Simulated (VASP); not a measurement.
# CoBr (P6/mmm) in VASP: further runs, part 2 of 2

VASP 6.6.1. Earlier steps stand in the parts before.

## (4) Single point, PBE+U, collinear spin, ferromagnetic start

Contents of INCAR:

```
PREC     = Accurate       # precision mode
ENCUT    = 520            # plane-wave cutoff, eV
EDIFF    = 1E-6           # SCF threshold, eV
ISMEAR   = 1              # smearing method
SIGMA    = 0.1            # smearing width, eV
LREAL    = False          # projectors in reciprocal space
LASPH    = True           # aspherical terms in the spheres
NELM     = 150            # most SCF steps
ALGO     = Normal         # electronic algorithm
ISIF     = 2              # what is computed and relaxed
LWAVE    = False          # write WAVECAR
LCHARG   = False          # write CHGCAR
ISPIN    = 2              # spin polarisation
MAGMOM   = 2.5 0          # initial moments
LORBIT   = 11             # projections on sites
LMAXMIX  = 4              # l up to which the mixer works
LDAU     = True           # DFT+U
LDAUTYPE = 2            
LDAUL    = 2 -1           # shell
LDAUU    = 6 0            # U, eV
LDAUJ    = 0 0          
LDAUPRINT= 1            
GGA      = PE             # functional
NBANDS   = 19             # bands
```

Contents of KPOINTS:

```
regular mesh
0
Gamma
  6 6 4
```

Contents of POSCAR:

```
CoBr
1.0
    3.4979560000      0.0000000000      0.0000000000
   -1.7489780000      3.0293190000      0.0000000000
    0.0000000000      0.0000000000      4.5020260000
Co Br
1 1
Direct
    0.0000000000      0.0000000000      0.0000000000
    0.0000000000      0.0000000000      0.5000000000
```

Potentials or basis: VASP PAW PBE potentials, release 64 (Co, Br).

The run is started by

```sh
$ cat potpaw_PBE.64/Co/POTCAR potpaw_PBE.64/Br/POTCAR > POTCAR
$ mpirun -np 1 vasp_std > vasp.out
```

OUTCAR:

```text
PREC = Accurate
   ENCUT = 520
   EDIFF = 1E-6
   ISMEAR = 1
   LREAL = False
   LASPH = True
   NELM = 150
   ISIF = 2
   ISPIN = 2
   LORBIT = 11
   GGA = PE

 ion  position               nearest neighbor table
   1  0.000  0.000  0.000-   2 2.25   2 2.25
   2  0.000  0.000  0.500-   1 2.25   1 2.25

  LATTYP: Found a hexagonal cell.
 ALAT       =     3.4979560000
 C/A-ratio  =     1.2870447770

  Lattice vectors:

 A1 = (   3.4979560000,   0.0000000000,   0.0000000000)
 A2 = (  -1.7489780000,   3.0293190000,   0.0000000000)
 A3 = (   0.0000000000,   0.0000000000,   4.5020260000)

[... 1167 lines left out ...]

 VOLUME and BASIS-vectors are now :
 -----------------------------------------------------------------------------
  energy-cutoff  :      520.00
  volume of cell :       47.71
      direct lattice vectors                 reciprocal lattice vectors
     3.497956000  0.000000000  0.000000000     0.285881240  0.165053598  0.000000000
    -1.748978000  3.029319000  0.000000000     0.000000000  0.330107196  0.000000000
     0.000000000  0.000000000  4.502026000     0.000000000  0.000000000  0.222122218

 POSITION                                       TOTAL-FORCE (eV/Angst)
 -----------------------------------------------------------------------------------
      0.00000      0.00000      0.00000         0.000000      0.000000      0.000000
      0.00000      0.00000      2.25101         0.000000      0.000000      0.000000
 -----------------------------------------------------------------------------------
    total drift:                               -0.000000      0.000000     -0.000000

  FREE ENERGIE OF THE ION-ELECTRON SYSTEM (eV)
  ---------------------------------------------------
  free  energy   TOTEN  =        -4.7840677282 eV

  energy  without entropy=       -4.7840251107  energy(sigma->0) =       -4.78405352

 total charge

# of ion       s       p       d       tot
------------------------------------------
    1        0.307   0.235   7.570   8.112
    2        1.602   3.332   0.035   4.969
--------------------------------------------------
tot          1.909   3.567   7.604  13.081

 magnetization (x)

# of ion       s       p       d       tot
------------------------------------------
    1        0.007   0.007   1.947   1.961
    2       -0.001   0.016   0.008   0.023
--------------------------------------------------
tot          0.006   0.023   1.955   1.984
```

OSZICAR:

```text
N       E                     dE             d eps       ncg     rms          rms(c)
DAV:   1     0.994358491549E+02    0.99436E+02   -0.64131E+03  1604   0.779E+02
DAV:   2     0.507713764634E+01   -0.94359E+02   -0.83626E+02  1727   0.188E+02
[... 16 lines left out ...]
DAV:  19    -0.478398654839E+01   -0.16197E-03   -0.18766E-04  2034   0.107E-01    0.447E-02
DAV:  20    -0.478404811674E+01   -0.61568E-04   -0.87576E-05  1794   0.137E-01    0.196E-02
DAV:  21    -0.478406142185E+01   -0.13305E-04   -0.35040E-05  1948   0.852E-02    0.794E-03
DAV:  22    -0.478406633898E+01   -0.49171E-05   -0.74671E-06  1805   0.196E-02    0.458E-03
DAV:  23    -0.478406760575E+01   -0.12668E-05   -0.32467E-06  1263   0.149E-02    0.211E-03
DAV:  24    -0.478406772825E+01   -0.12250E-06   -0.34958E-07   933   0.684E-03
   1 F= -.47840677E+01 E0= -.47840535E+01  d E =-.426175E-04  mag=     2.0055
```

It took 68 s on 1 thread of AMD EPYC 7R13 (Zen 3), shared host; peak memory 0.17 GiB.

Results:

| Quantity | Value |
| --- | --- |
| Free energy | -4.7841 eV |
| Pressure | 7.4 GPa |
| Net moment | 2.01 μB per cell |
| Site moments | Co +1.96; Br +0.02 μB |
| Valence electrons inside the program's atomic spheres | Co 8.11; Br 4.97 |

Stress tensor (GPa, compression positive):
```
 5.77  0.00  0.00
 0.00  5.77  0.00
 0.00  0.00 10.66
```

Eigenvalues of the final occupation matrices:
| site | spin | trace | eigenvalues |
| --- | --- | --- | --- |
| site 1 d | 1 | 4.78 | 0.94 0.95 0.95 0.97 0.97 |
| site 1 d | 2 | 2.82 | 0.03 0.03 0.90 0.94 0.94 |

The state reached can hang on the start; a lower one may exist.

## (5) Single point, PBE+U, collinear spin, ferromagnetic start

Contents of INCAR:

```
PREC     = Accurate       # precision mode
ENCUT    = 520            # plane-wave cutoff, eV
EDIFF    = 1E-6           # SCF threshold, eV
ISMEAR   = 1              # smearing method
SIGMA    = 0.1            # smearing width, eV
LREAL    = F              # projectors in reciprocal space
LASPH    = T              # aspherical terms in the spheres
NELM     = 150            # most SCF steps
ALGO     = Normal         # electronic algorithm
ISIF     = 2              # what is computed and relaxed
LWAVE    = F              # write WAVECAR
LCHARG   = F              # write CHGCAR
ISPIN    = 2              # spin polarisation
MAGMOM   = 2.5 0          # initial moments
LORBIT   = 11             # projections on sites
LMAXMIX  = 4              # l up to which the mixer works
LDAU     = T              # DFT+U
LDAUTYPE = 2            
LDAUL    = 2 -1           # shell
LDAUU    = 8 0            # U, eV
LDAUJ    = 0 0          
LDAUPRINT= 1            
GGA      = PE             # functional
NBANDS   = 19             # bands
```

Contents of KPOINTS:

```
Automatic mesh
0
Gamma
  6 6 4
```

POSCAR is that of step 4.

Potentials or basis: VASP PAW PBE potentials, release 64 (Co, Br).

The run is started by

```sh
$ cat potpaw_PBE.64/Co/POTCAR potpaw_PBE.64/Br/POTCAR > POTCAR
$ mpirun -np 1 vasp_std > vasp.out
```

OUTCAR:

```text
PREC = Accurate
   ENCUT = 520
   EDIFF = 1E-6
   ISMEAR = 1
   LREAL = F
   LASPH = T
   NELM = 150
   ISIF = 2
   ISPIN = 2
   LORBIT = 11
   GGA = PE

 ion  position               nearest neighbor table
   1  0.000  0.000  0.000-   2 2.25   2 2.25
   2  0.000  0.000  0.500-   1 2.25   1 2.25

  LATTYP: Found a hexagonal cell.
 ALAT       =     3.4979560000
 C/A-ratio  =     1.2870447770

  Lattice vectors:

 A1 = (   3.4979560000,   0.0000000000,   0.0000000000)
 A2 = (  -1.7489780000,   3.0293190000,   0.0000000000)
 A3 = (   0.0000000000,   0.0000000000,   4.5020260000)

Analysis of symmetry for initial positions (statically):
=====================================================================
 Subroutine PRICEL returns:
 Original cell was already a primitive cell.

 Routine SETGRP: Setting up the symmetry group for a
 hexagonal supercell.

 Subroutine GETGRP returns: Found 24 space group operations
 (whereof 24 operations were pure point group operations)
 out of a pool of 24 trial point group operations.

The static configuration has the point symmetry D_6h.

Analysis of symmetry for dynamics (positions and initial velocities):
=====================================================================
 Subroutine PRICEL returns:
 Original cell was already a primitive cell.

 Routine SETGRP: Setting up the symmetry group for a
 hexagonal supercell.

 Subroutine GETGRP returns: Found 24 space group operations
 (whereof 24 operations were pure point group operations)
 out of a pool of 24 trial point group operations.

The dynamic configuration has the point symmetry D_6h.

Analysis of structural, dynamic, and magnetic symmetry:
=====================================================================
 Subroutine PRICEL returns:
 Original cell was already a primitive cell.

 Routine SETGRP: Setting up the symmetry group for a
 hexagonal supercell.
[... 181 lines left out ...]
  ext. energy  EPLUGINS =         0.00000000
  ---------------------------------------------------
  free energy    TOTEN  =        -4.37000888 eV

  energy without entropy =       -4.36981626  energy(sigma->0) =       -4.36994467

 E-fermi :   2.5382     XC(G=0):  -9.0767

 val. band max:        2.5017095147   @ k =   0.0000   0.0000   0.5000
 cond. band min:       2.5489843351   @ k =   0.0000   0.0000   0.0000
 fundamental gap:      0.0472748204
 Fermi energy:         2.5382253535

 spin component 1

 k-point     1 :       0.0000    0.0000    0.0000
  band No.  band energies     occupation
      1     -13.0170      1.00000
      2      -2.0918      1.00000
      3      -2.0918      1.00000
      4      -1.8185      1.00000
      5      -1.4997      1.00000
      6      -0.1922      1.00000
[... 438 lines left out ...]
      5      -0.1267      1.00000
      6      -0.1267      1.00000
[... 11 lines left out ...]
     18      18.7790      0.00000
     19      19.4613      0.00000
 Fermi energy:         2.5382253535

 spin component 2

 k-point     1 :       0.0000    0.0000    0.0000
  band No.  band energies     occupation
      1     -12.9548      1.00000
      2      -1.6765      1.00000
      3      -0.5951      1.00000
      4       1.0516      1.00000
      5       1.0516      1.00000
      6       1.9559      1.00000
[... 439 lines left out ...]
      6       1.0880      1.00000
[... 11 lines left out ...]
     18      18.8035      0.00000
     19      21.5856      0.00000

------------------------ aborting loop because EDIFF is reached ----------------------------------------

  FORCE on cell =-STRESS in cart. coord.  units (eV):
  Direction    XX          YY          ZZ          XY          YZ          ZX
  --------------------------------------------------------------------------------------
  -------------------------------------------------------------------------------------
  Total        1.8683633      1.8683636      3.1255114      0.0000000     -0.0000000      0.0000000
  in kB       62.7486757     62.7486858    104.9697891      0.0000000     -0.0000000      0.0000000
  external PRESSURE =      76.8223835 kB  Pullay stress =       0.0000000 kB

 VOLUME and BASIS-vectors are now :
 -----------------------------------------------------------------------------
  energy-cutoff  :      520.00
  volume of cell :       47.71
      direct lattice vectors                 reciprocal lattice vectors
     3.497956000  0.000000000  0.000000000     0.285881240  0.165053598  0.000000000
    -1.748978000  3.029319000  0.000000000     0.000000000  0.330107196  0.000000000
     0.000000000  0.000000000  4.502026000     0.000000000  0.000000000  0.222122218

 POSITION                                       TOTAL-FORCE (eV/Angst)
 -----------------------------------------------------------------------------------
      0.00000      0.00000      0.00000        -0.000000      0.000000      0.000000
      0.00000      0.00000      2.25101         0.000000      0.000000      0.000000
 -----------------------------------------------------------------------------------
    total drift:                               -0.000000      0.000000     -0.000000

  FREE ENERGIE OF THE ION-ELECTRON SYSTEM (eV)
  ---------------------------------------------------
  free  energy   TOTEN  =        -4.3700088825 eV

  energy  without entropy=       -4.3698162577  energy(sigma->0) =       -4.36994467

 total charge

# of ion       s       p       d       tot
------------------------------------------
    1        0.299   0.231   7.669   8.199
    2        1.602   3.334   0.033   4.970
--------------------------------------------------
tot          1.901   3.566   7.702  13.169

 magnetization (x)

# of ion       s       p       d       tot
------------------------------------------
    1        0.008   0.008   1.956   1.972
    2       -0.001   0.004   0.007   0.009
--------------------------------------------------
tot          0.006   0.012   1.963   1.981
```

OSZICAR:

```text
N       E                     dE             d eps       ncg     rms          rms(c)
DAV:   1     0.101114326703E+03    0.10111E+03   -0.64468E+03  1604   0.781E+02
DAV:   2     0.679103859490E+01   -0.94323E+02   -0.83983E+02  1729   0.189E+02
DAV:   3    -0.146736556828E+01   -0.82584E+01   -0.81058E+01  1918   0.631E+01
[... 17 lines left out ...]
DAV:  21    -0.436996764409E+01   -0.82007E-04   -0.60360E-05  1851   0.632E-02    0.176E-02
DAV:  22    -0.437000138793E+01   -0.33744E-04   -0.26166E-05  1677   0.384E-02    0.873E-03
DAV:  23    -0.437000857804E+01   -0.71901E-05   -0.15320E-05  1486   0.320E-02    0.654E-03
DAV:  24    -0.437000744399E+01    0.11340E-05   -0.18970E-06  1350   0.124E-02    0.472E-03
DAV:  25    -0.437000874732E+01   -0.13033E-05   -0.21918E-06  1279   0.208E-02    0.100E-03
DAV:  26    -0.437000888247E+01   -0.13515E-06   -0.19083E-07   857   0.357E-03
   1 F= -.43700089E+01 E0= -.43699447E+01  d E =-.192625E-03  mag=     2.0000
```

stdout:

```text
POSCAR found type information on POSCAR CoBr
 POSCAR found :  2 types and       2 ions
 scaLAPACK will be used
 LDA part: xc-table for (Slater+PW92), standard interpolation
 POSCAR, INCAR and KPOINTS ok, starting setup
 FFT: planning ... GRIDC
 FFT: planning ... GRID_SOFT
 FFT: planning ... GRID
 WAVECAR not read
 entering main loop
```

Run time: 71 s. Hardware: 1 thread of AMD EPYC 7R13 (Zen 3), shared host; peak memory 0.17 GiB.

Results:

* Free energy: -4.3700 eV
* Pressure: 7.7 GPa
* Band gap on the k mesh: 0.05 eV, indirect (least direct gap 0.59 eV)
* Net moment: 2.00 μB per cell
* Site moments: Co +1.97; Br +0.01 μB
* Valence electrons inside the program's atomic spheres: Co 8.20; Br 4.97

Stress tensor (GPa, compression positive):
```
 6.27  0.00  0.00
 0.00  6.27  0.00
 0.00  0.00 10.50
```

Eigenvalues of the final occupation matrices:
| site | spin | trace | eigenvalues |
| --- | --- | --- | --- |
| site 1 d | 1 | 4.83 | 0.96 0.96 0.96 0.98 0.98 |
| site 1 d | 2 | 2.87 | 0.02 0.02 0.93 0.95 0.95 |

A k mesh can miss the band edges. The state reached can hang on the start; a lower one may exist.

## (6) Overview

```csv
U,gap on the mesh (eV),pressure (GPa),moment (μB)
Co d U = 2.0 eV,none,0.5,2.10
Co d U = 4.0 eV,none,6.9,2.02
Co d U = 6.0 eV,-,7.4,2.01
Co d U = 8.0 eV,0.05,7.7,2.00
```

Alike in all rows: task single point; level PBE+U; potentials or basis VASP PAW PBE potentials, release 64 (Co, Br); spin collinear, ferromagnetic start; cell as given; k mesh 6 × 6 × 4; cutoff (eV) 520; smearing methfessel-paxton 0.1 eV.

On the cell as given the gap runs from zero (PBE+U) to 0.05 eV (PBE+U).

Absolute energies hang on the potentials; compare differences alone.
